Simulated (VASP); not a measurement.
**In: relaxation of volume and atoms at fixed shape with PBE**

The system is In.

```
CELL_PARAMETERS angstrom
-1.62547 1.62547 2.47370
1.62547 -1.62547 2.47370
1.62547 1.62547 -2.47370
ATOMIC_POSITIONS crystal
In 0.00000 0.00000 0.00000
```

| Property | Result |
| --- | --- |
| Program | VASP 6.6.1 |
| Task | relaxation of volume and atoms at fixed shape |
| Functional | PBE |
| Potentials or basis | VASP PAW PBE potentials, release 64 (In_d) |
| Cutoff | 500 eV |
| k mesh | 10 × 10 × 10 |
| Occupations | methfessel-paxton, width 0.1 eV |
| Spin | no spin polarisation |
| Dipole correction | no |
| Further INCAR settings | ALGO = Normal; EDIFF = 1e-07; IBRION = 2; EDIFFG = -0.02; NSW = 80; ISIF = 8 |

```yaml
Relaxed_volume: 27.38 Å³/atom
Relaxed_cell: a = 3.429 Å, b = 3.429 Å, c = 3.429 Å, α = 122.45°, β = 122.45°, γ = 85.80°
Space_group_after_relaxing_to_0.05_Å: I4/mmm (No. 139)
Energy_gained_by_relaxing: 7.5 meV/atom
Ionic_steps: 2
Pressure_after_relaxing: 0.0 GPa
```

Stress tensor (GPa, compression positive):
```
 0.99  0.00  0.00
 0.00  0.99  0.00
 0.00  0.00 -1.83
```

Step by step:
| step | energy change (eV) | largest force (eV/Å) | pressure (GPa) | volume (Å³) |
| --- | --- | --- | --- | --- |
| 1 | 0.0000 | 0.0000 | 1.97 | 26.14 |
| 2 | -0.0075 | 0.0000 | 0.05 | 27.38 |

Final structure:
```xyz
1
Lattice="-1.6506 1.6506 2.5120 1.6506 -1.6506 2.5120 1.6506 1.6506 -2.5120" Properties=species:S:1:pos:R:3 pbc="T T T"
In    0.0000    0.0000    0.0000
```

Levels at points of the mesh, in eV from the Fermi level:
```csv
k point,band 2,band 3,band 4,band 5,band 6,band 7,band 8,band 9,band 10
"(0.00, 0.00, 0.00)",-14.53,-14.53,-14.47,-14.37,-9.21,10.17,10.17,10.31,11.51
"(0.50, 0.00, 0.00)",-14.59,-14.52,-14.29,-14.26,-4.25,-3.15,7.30,8.84,11.02
"(0.50, 0.50, 0.00)",-14.67,-14.29,-14.28,-14.19,-1.79,-1.73,3.47,3.90,6.82
"(0.50, 0.50, 0.50)",-14.67,-14.27,-14.25,-14.25,-2.95,-2.48,4.64,4.64,7.96
```

It took 20 s on 1 thread of Intel(R) Xeon(R) 6975P-C (Granite Rapids), with other jobs on the host, peak memory 0.17 GiB.

Caveat: spin-orbit coupling is left out, which moves the levels of the heavy elements. PBE usually gives volumes a little too large and moduli too small.
